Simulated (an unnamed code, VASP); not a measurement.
## One calculation of Ta, two programs

```
Ta
1.0
     2.78708    0.00000    0.00000
     0.00000    2.78708    0.00000
     0.00000    0.00000    2.78708
Ta
1
Direct
  0.00000 0.00000 0.00000
```

Alike in both runs: task single point; functional LDA; k mesh 13 × 13 × 13; occupations fermi-dirac, width 0.1 eV; no spin polarisation.

|  | VASP | unnamed code |
| --- | --- | --- |
| version | VASP 6.6.1 | unnamed code |
| potentials or method | VASP PAW LDA potentials, release 64 (Ta_pv), cutoff 520 eV | plane waves (420 eV) with PAW, scalar-relativistic |
| valence electrons in the cell | 11 | 13 |

VASP gave:

```
pressure (GPa) : -14.6
```

What did the unnamed code give for the same quantities?

Pressure (GPa): -15.0.

LDA's correlation is that of Perdew and Zunger in VASP and of Perdew and Wang (1992) in the unnamed code. VASP's potentials hold 11 valence electrons a cell and the unnamed code's 13, so a difference there can come from the potentials and not from the codes.

Spin-orbit coupling is off throughout.
